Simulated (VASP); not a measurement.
# Co3Si4Ni in VASP: a series of runs, part 2 of 2

VASP 6.6.1.

## 3. Single point, PBE

INCAR

```
SYSTEM = Co3Si4Ni
PREC = Accurate ; ENCUT = 520
EDIFF = 1E-7 ; ISMEAR = 0
SIGMA = 0.2 ; LREAL = .FALSE.
LASPH = .TRUE. ; NELM = 60
ALGO = Normal ; ISIF = 2
LWAVE = .FALSE. ; LCHARG = .FALSE.
GGA = PE ; NBANDS = 36
```

KPOINTS

```
regular mesh
0
G
  6 6 6
  0 0 0
```

POSCAR

```
Co3Si4Ni
1.0
    3.1394941025      1.8125877819      2.5759770883
   -3.1394941025      1.8125877819      2.5759770883
    0.0000000000     -3.6251755138      2.5759771235
Co Si Ni
3 4 1
Direct
    0.6437600000      0.1495380000      0.8555230000
    0.8555230000      0.6437600000      0.1495380000
    0.1495380000      0.8555230000      0.6437600000
    0.3445620000      0.8425560000      0.1524000000
    0.6587210000      0.6587210000      0.6587210000
    0.1524000000      0.3445620000      0.8425560000
    0.8425560000      0.1524000000      0.3445620000
    0.3529390000      0.3529390000      0.3529390000
```

Potentials or basis: VASP PAW PBE potentials, release 64 (Co, Si, Ni).

The run is started by

```bash
$ cat potpaw_PBE.64/Co/POTCAR potpaw_PBE.64/Si/POTCAR potpaw_PBE.64/Ni/POTCAR > POTCAR
$ mpirun -np 1 vasp_std > vasp.out
```

OUTCAR:

```text
SYSTEM = Co3Si4Ni
   PREC = Accurate
   ENCUT = 520
   EDIFF = 1E-7
   ISMEAR = 0
   LREAL = .FALSE.
   LASPH = .TRUE.
   NELM = 60
   ISIF = 2
   GGA = PE

 ion  position               nearest neighbor table
   1  0.644  0.150  0.856-   4 2.32   6 2.35   7 2.35   5 2.36   6 2.43   5 2.43   7 2.44   8 2.71
                             2 2.73   3 2.73   8 2.74   3 2.76   2 2.76
   2  0.856  0.644  0.150-   6 2.32   7 2.35   4 2.35   5 2.36   7 2.43   5 2.43   4 2.44   8 2.71
                             1 2.73   3 2.73   8 2.74   1 2.76   3 2.76
   3  0.150  0.856  0.644-   7 2.32   4 2.35   6 2.35   5 2.36   4 2.43   5 2.43   6 2.44   8 2.71
                             1 2.73   2 2.73   8 2.74   1 2.76   2 2.76
   4  0.345  0.843  0.152-   1 2.32   3 2.35   2 2.35   8 2.35   3 2.43   2 2.44   8 2.44   5 2.72
                             6 2.75   7 2.75   7 2.75   6 2.75   5 2.77
   5  0.659  0.659  0.659-   1 2.36   3 2.36   2 2.36   8 2.36   3 2.43   1 2.43   2 2.43   6 2.72
                             4 2.72   7 2.72   7 2.77   4 2.77   6 2.77
   6  0.152  0.345  0.843-   2 2.32   1 2.35   3 2.35   8 2.35   1 2.43   3 2.44   8 2.44   5 2.72
                             4 2.75   7 2.75   4 2.75   7 2.75   5 2.77
   7  0.843  0.152  0.345-   3 2.32   2 2.35   1 2.35   8 2.35   2 2.43   1 2.44   8 2.44   5 2.72
                             4 2.75   6 2.75   4 2.75   6 2.75   5 2.77
   8  0.353  0.353  0.353-   7 2.35   4 2.35   6 2.35   5 2.36   4 2.44   7 2.44   6 2.44   2 2.71
                             1 2.71   3 2.71   3 2.74   1 2.74   2 2.74

  LATTYP: Found a trigonal (rhomboedric) cell.
 ALAT       =     4.4471963804
 COS(alpha) =     0.0032718506

  Lattice vectors:

 A1 = (   3.1394941025,   1.8125877819,   2.5759770883)
 A2 = (  -3.1394941025,   1.8125877819,   2.5759770883)
 A3 = (   0.0000000000,  -3.6251755138,   2.5759771235)

Analysis of symmetry for initial positions (statically):
=====================================================================
 Subroutine PRICEL returns:
 Original cell was already a primitive cell.

 Routine SETGRP: Setting up the symmetry group for a
 trigonal (rhombohedral) supercell.

 Subroutine GETGRP returns: Found  3 space group operations
 (whereof  3 operations were pure point group operations)
 out of a pool of 12 trial point group operations.

The static configuration has the point symmetry C_3 .

Analysis of symmetry for dynamics (positions and initial velocities):
=====================================================================
 Subroutine PRICEL returns:
 Original cell was already a primitive cell.

 Routine SETGRP: Setting up the symmetry group for a
 trigonal (rhombohedral) supercell.

 Subroutine GETGRP returns: Found  3 space group operations
 (whereof  3 operations were pure point group operations)
 out of a pool of 12 trial point group operations.

The dynamic configuration has the point symmetry C_3 .

 Subroutine INISYM returns: Found  3 space group operations
 (whereof  3 operations are pure point group operations),
 and found     1 'primitive' translations

----------------------------------------------------------------------------------------

                                     Primitive cell

  volume of cell :      87.9533

  direct lattice vectors                    reciprocal lattice vectors
     3.139494103  1.812587782  2.575977088     0.159261328  0.091949571  0.129400736
    -3.139494103  1.812587782  2.575977088    -0.159261328  0.091949571  0.129400736
     0.000000000 -3.625175514  2.575977123     0.000000000 -0.183899140  0.129400737

  length of vectors
     4.447196380  4.447196380  4.447196380     0.224863169  0.224863169  0.224863169

[... 79 lines left out ...]
   ions per type =               3   4   1
   NGX,Y,Z   is equivalent  to a cutoff of  13.46, 13.46, 13.46 a.u.
   NGXF,Y,Z  is equivalent  to a cutoff of  26.92, 26.92, 26.92 a.u.
 SYSTEM =  Co3Si4Ni
   PREC   = accura    normal or accurate (medium, high low for compatibility)
   ISTART =      0    job   : 0-new  1-cont  2-samecut
   ICHARG =      2    charge: 1-file 2-atom 10-const
   ISPIN  =      1    spin polarized calculation?
   LNONCOLLINEAR =      F non collinear calculations
   LSORBIT =      F    spin-orbit coupling
   LASPH  =      T    aspherical Exc in radial PAW
   ENCUT  =  520.0 eV  38.22 Ry    6.18 a.u.   8.27  8.27  8.27*2*pi/ulx,y,z
   NELM   =     60;   NELMIN=  2; NELMDL= -5     # of ELM steps
   EDIFF  = 0.1E-06   stopping-criterion for ELM
   LREAL  =      F    real-space projection
   EDIFFG = 0.1E-05   stopping-criterion for IOM
   NSW    =      0    number of steps for IOM
   IBRION =     -1    ionic relax: 0-MD 1-quasi-New 2-CG
   NFREE  =      0    steps in history (QN), initial steepest desc. (CG)
   ISIF   =      2    stress and relaxation
   ISYM   =      2    0-nonsym 1-usesym 2-fastsym
   POTIM  = 0.5000    time-step for ionic-motion
   TEBEG  =    0.0;   TEEND  =   0.0 temperature during run
   PSTRESS=    0.0 pullay stress
   NELECT =      53.0000    total number of electrons
   NUPDOWN=      -1.0000    fix difference up-down
   EMIN   =  10.00;   EMAX   =-10.00  energy-range for DOS
   EFERMI =   0.00;   METHOD = LEGACY
   ISMEAR =     0;   SIGMA  =   0.20  broadening in eV -4-tet -1-fermi 0-gaus
   EFERMI_NEDOS =   21; number of points for ismear=-14 and -15
   IALGO  =     38    algorithm
   IMIX   =      4    mixing-type and parameters
     AMIX     =   0.40;   BMIX     =  1.00
     AMIX_MAG =   1.60;   BMIX_MAG =  1.00
  volume/ion in A,a.u.               =      10.99        74.19
  Fermi-wavevector in a.u.,A,eV,Ry     =   1.382768  2.613054 26.015001  1.912049
  Thomas-Fermi vector in A             =   2.507429
   LORBIT       =      0    0 simple, 1 ext, 2 COOP (PROOUT), +10 PAW based schemes
   GGA     = PE    functional components
   LHFCALC =     F    Hartree Fock is set to
   AEXX    =    0.0000 exact exchange contribution
   IVDW    =     0    specifies the selected vdW correction
   LEPSILON=     F    determine dielectric tensor
   LRPA    =     F    only Hartree local field effects (RPA)
 non-spin polarized calculation
 Gauss-broadening in eV      SIGMA  =   0.20
  energy-cutoff  :      520.00
  volume of cell :       87.95
 maximum number of plane-waves:      2383
 NGX is ok and might be reduce to    36
   NGX = 17   NGY = 17   NGZ = 17

 number of electron      53.0000017 magnetization

 Free energy of the ion-electron system (eV)
  ---------------------------------------------------
  ext. energy  EPLUGINS =         0.00000000
  ---------------------------------------------------
  free energy    TOTEN  =       -52.90112694 eV

  energy without entropy =      -52.83486337  energy(sigma->0) =      -52.86799515

 E-fermi :  12.2777     XC(G=0): -12.7973

 val. band max:       12.2694770610   @ k =   0.5000   0.5000   0.1667
 cond. band min:      12.2839732910   @ k =   0.3333  -0.1667   0.5000
 fundamental gap:      0.0144962300
 Fermi energy:        12.2777167554

 k-point     1 :       0.0000    0.0000    0.0000
  band No.  band energies     occupation
      1      -1.7393      2.00000
      2       3.7285      2.00000
      3       3.7285      2.00000
      4       3.7511      2.00000
      5       6.3482      2.00000
      6       6.4084      2.00000
[... 925 lines left out ...]
     35      17.5521      0.00000
     36      17.5969      0.00000

 [... further k-points ...]

------------------------ aborting loop because EDIFF is reached ----------------------------------------

  FORCE on cell =-STRESS in cart. coord.  units (eV):
  Direction    XX          YY          ZZ          XY          YZ          ZX
  --------------------------------------------------------------------------------------
  -------------------------------------------------------------------------------------
  Total       -0.0099084     -0.0099084      0.0182136      0.0000000      0.0000000      0.0000000
  in kB       -0.1804943     -0.1804943      0.3317823      0.0000008      0.0000000      0.0000000
  external PRESSURE =      -0.0097354 kB  Pullay stress =       0.0000000 kB

 VOLUME and BASIS-vectors are now :
 -----------------------------------------------------------------------------
  energy-cutoff  :      520.00
  volume of cell :       87.95
      direct lattice vectors                 reciprocal lattice vectors
     3.139494103  1.812587782  2.575977088     0.159261328  0.091949571  0.129400736
    -3.139494103  1.812587782  2.575977088    -0.159261328  0.091949571  0.129400736
     0.000000000 -3.625175514  2.575977123     0.000000000 -0.183899140  0.129400737

 POSITION                                       TOTAL-FORCE (eV/Angst)
 -----------------------------------------------------------------------------------
      1.55161     -1.66350      4.24733        -0.003440      0.002365     -0.000480
      0.66483      2.17548      4.24733        -0.000328     -0.004162     -0.000480
     -2.21644     -0.51198      4.24733         0.003769      0.001797     -0.000480
     -1.56345      1.59928      3.45057        -0.000148      0.009186     -0.002219
      0.00000      0.00000      5.09055        -0.000000      0.000000      0.000395
     -0.60329     -2.15363      3.45057        -0.007881     -0.004721     -0.002219
      2.16674      0.55435      3.45057         0.008029     -0.004464     -0.002219
      0.00000      0.00000      2.72749        -0.000000      0.000000      0.007702
 -----------------------------------------------------------------------------------
    total drift:                                0.000000     -0.000002      0.000128

  FREE ENERGIE OF THE ION-ELECTRON SYSTEM (eV)
  ---------------------------------------------------
  free  energy   TOTEN  =       -52.9011269416 eV

  energy  without entropy=      -52.8348633672  energy(sigma->0) =      -52.86799515
```

Wall time 4 min (1 thread of Intel Xeon 8259CL, shared host); peak memory 0.28 GiB.

Results:

```yaml
Free_energy: -52.9011 eV
Pressure: 0.0 GPa
Largest_force: 0.009 eV/Å
Band_gap_on_the_k_mesh: zero (an odd number of electrons rules out a gap without spin polarisation)
```

Forces on the atoms (eV/Å):
```
Co  -0.003  0.002  0.000
Co   0.000 -0.004  0.000
Co   0.004  0.002  0.000
Si   0.000  0.009 -0.002
Si   0.000  0.000  0.000
Si  -0.008 -0.005 -0.002
Si   0.008 -0.004 -0.002
Ni   0.000  0.000  0.008
```

Caveat: the run has no spin polarisation.

## 4. Single point, PBE

INCAR

```
SYSTEM = Co3Si4Ni
  ALGO = Normal
  EDIFF = 1E-7
  ENCUT = 520
  GGA = PE
  ISIF = 2
  ISMEAR = 0
  LASPH = .TRUE.
  LCHARG = .TRUE.
  LELF = .TRUE.
  LREAL = .FALSE.
  LVHAR = .TRUE.
  LWAVE = .FALSE.
  NBANDS = 36
  NELM = 60
  PREC = Accurate
  SIGMA = 0.2
```

KPOINTS

```
k-points
0
G
  6 6 6
  0 0 0
```

POSCAR

```
Co3Si4Ni
1.0
    3.1398433809      1.8130570237      2.5765021896
   -3.1396444004      1.8123330019      2.5767766095
   -0.0005373118     -3.6241575077      2.5757511675
Co Si Ni
3 4 1
Direct
    0.6437125899      0.1495783084      0.8555081459
    0.8555116424      0.6437430003      0.1495638163
    0.1496090495      0.8555113837      0.6437123065
    0.3445757449      0.8425984190      0.1522650352
    0.6586908203      0.6587304741      0.6586538725
    0.1522486545      0.3445580574      0.8426598353
    0.8426370705      0.1523021576      0.3446059361
    0.3530134282      0.3529771994      0.3530300522
```

The run is started by

```bash
$ cat potpaw_PBE.64/Co/POTCAR potpaw_PBE.64/Si/POTCAR potpaw_PBE.64/Ni/POTCAR > POTCAR
$ mpirun -np 1 vasp_std > vasp.out
```

Wall time 11 min (1 thread of Intel Xeon 8259CL, shared host); peak memory 0.44 GiB.

Results (log left out):

- Free energy: -52.9011 eV
- Pressure: 0.0 GPa
- Largest force: 0.005 eV/Å
- Band gap on the k mesh: zero (an odd number of electrons rules out a gap without spin polarisation)

Forces on the atoms (eV/Å):
```
Co  -0.001  0.002  0.000
Co  -0.001 -0.002  0.000
Co   0.002 -0.002 -0.001
Si   0.001  0.003 -0.002
Si   0.000  0.000  0.004
Si  -0.003  0.001 -0.002
Si   0.001 -0.002 -0.004
Ni   0.000  0.000  0.004
```

Levels at points of the mesh, in eV from the Fermi level:
| k point | band 24 | band 25 | band 26 | band 27 | band 28 | band 29 |
| --- | --- | --- | --- | --- | --- | --- |
| (0.00, 0.00, 0.00) | -1.19 | -0.63 | -0.63 | -0.43 | 1.75 | 1.97 |
| (0.50, 0.00, 0.00) | -1.18 | -1.03 | -0.98 | 0.39 | 0.48 | 0.91 |
| (0.00, 0.50, 0.00) | -1.18 | -1.03 | -0.98 | 0.39 | 0.48 | 0.91 |
| (0.50, 0.50, 0.00) | -1.36 | -0.62 | -0.56 | -0.13 | 0.19 | 1.32 |
| (0.00, 0.00, 0.50) | -1.18 | -1.03 | -0.98 | 0.39 | 0.48 | 0.90 |
| (0.50, 0.00, 0.50) | -1.36 | -0.62 | -0.56 | -0.13 | 0.19 | 1.32 |
| (0.00, 0.50, 0.50) | -1.36 | -0.62 | -0.56 | -0.13 | 0.19 | 1.31 |
| (0.50, 0.50, 0.50) | -1.57 | -0.91 | -0.91 | -0.62 | -0.54 | 4.82 |

Caveat: the run has no spin polarisation. Spin polarisation is off, so any magnetic state and its effect on volume and gap are missing.

## 5. Single point, PBE, collinear spin, ferromagnetic start

INCAR

```
SYSTEM = Co3Si4Ni
PREC = Accurate ; ENCUT = 520
EDIFF = 1E-7 ; ISMEAR = 0
SIGMA = 0.1 ; LREAL = .False.
LASPH = .True. ; NELM = 150
ALGO = Normal ; ISIF = 2
LWAVE = .False. ; LCHARG = .True.
ISPIN = 2 ; MAGMOM = 3 3 3 0 0 0 0 2
LORBIT = 11 ; LMAXMIX = 4
GGA = PE ; LELF = .True.
LVHAR = .True. ; NBANDS = 40
```

KPOINTS

```
Automatic mesh
0
Gamma
  6 6 6
  0 0 0
```

POSCAR

```
Co3Si4Ni
1.0
    3.1394941000      1.8125878000      2.5759771000
   -3.1394941000      1.8125878000      2.5759771000
    0.0000000000     -3.6251755000      2.5759771000
Co Si Ni
3 4 1
Direct
    0.6437600000      0.1495380000      0.8555230000
    0.8555230000      0.6437600000      0.1495380000
    0.1495380000      0.8555230000      0.6437600000
    0.3445620000      0.8425560000      0.1524000000
    0.6587210000      0.6587210000      0.6587210000
    0.1524000000      0.3445620000      0.8425560000
    0.8425560000      0.1524000000      0.3445620000
    0.3529390000      0.3529390000      0.3529390000
```

The run is started by

```bash
$ cat potpaw_PBE.64/Co/POTCAR potpaw_PBE.64/Si/POTCAR potpaw_PBE.64/Ni/POTCAR > POTCAR
$ mpirun -np 1 vasp_std > vasp.out
```

Wall time 9.9 min (1 thread of Intel Xeon 8259CL, shared host); peak memory 0.38 GiB.

Results (log left out):

```yaml
Free_energy: -52.8746 eV
Pressure: -0.1 GPa
Largest_force: 0.008 eV/Å
Net_moment: 0.00 μB per cell
Valence_electrons_inside_the_program's_atomic_spheres: Co 8.60; Si 1.60; Ni 9.61
```

Forces on the atoms (eV/Å):
```
Co   0.002  0.002 -0.001
Co  -0.003  0.001 -0.001
Co   0.001 -0.003 -0.001
Si  -0.001  0.008 -0.002
Si   0.000  0.000  0.000
Si  -0.006 -0.005 -0.002
Si   0.008 -0.003 -0.002
Ni   0.000  0.000  0.007
```

Levels at points of the mesh, in eV from the Fermi level:
Spin up:
| k point | band 22 | band 23 | band 24 | band 25 | band 26 | band 27 | band 28 | band 29 | band 30 | band 31 |
| --- | --- | --- | --- | --- | --- | --- | --- | --- | --- | --- |
| (0.00, 0.00, 0.00) | -1.41 | -1.21 | -1.21 | -0.65 | -0.65 | -0.44 | 1.73 | 1.96 | 1.96 | 2.35 |
| (0.50, 0.00, 0.00) | -1.59 | -1.22 | -1.19 | -1.05 | -0.99 | 0.37 | 0.47 | 0.89 | 0.92 | 3.52 |
| (0.50, 0.50, 0.00) | -1.84 | -1.66 | -1.37 | -0.63 | -0.58 | -0.14 | 0.18 | 1.30 | 1.47 | 1.84 |
| (0.50, 0.50, 0.50) | -1.64 | -1.64 | -1.58 | -0.92 | -0.92 | -0.63 | -0.55 | 4.81 | 4.81 | 4.86 |
Spin down:
| k point | band 24 | band 25 | band 26 | band 27 | band 28 | band 29 |
| --- | --- | --- | --- | --- | --- | --- |
| (0.00, 0.00, 0.00) | -1.21 | -0.65 | -0.65 | -0.44 | 1.73 | 1.96 |
| (0.50, 0.00, 0.00) | -1.19 | -1.05 | -0.99 | 0.37 | 0.47 | 0.89 |
| (0.50, 0.50, 0.00) | -1.37 | -0.63 | -0.58 | -0.14 | 0.18 | 1.30 |
| (0.50, 0.50, 0.50) | -1.58 | -0.92 | -0.92 | -0.63 | -0.55 | 4.81 |

Caveat: the moments typed at the start vanished in this run.

## 6. The runs side by side

| cell | smearing | gap on the mesh (eV) | pressure (GPa) | largest force (eV/Å) |
| --- | --- | --- | --- | --- |
| a = 4.447 Å, angles 89.8°, 8 atoms, atomic positions A | gaussian 0.1 eV | none | -0.1 | 0.01 |
| a = 4.447 Å, angles 89.8°, 8 atoms, atomic positions A | gaussian 0.2 eV | none | 0.0 | 0.01 |
| a = 4.448, b = 4.448, c = 4.446 Å, angles 89.8°, 8 atoms, atomic positions B | gaussian 0.2 eV | none | 0.0 | - |

Alike in all rows: task single point; level PBE; potentials or basis VASP PAW PBE potentials, release 64 (Co, Si, Ni); no spin polarisation; k mesh 6 × 6 × 6; cutoff (eV) 520.

Caveats: the run has no spin polarisation.

Total energies depend on the potentials used, so only differences within one code and one set of settings carry meaning.
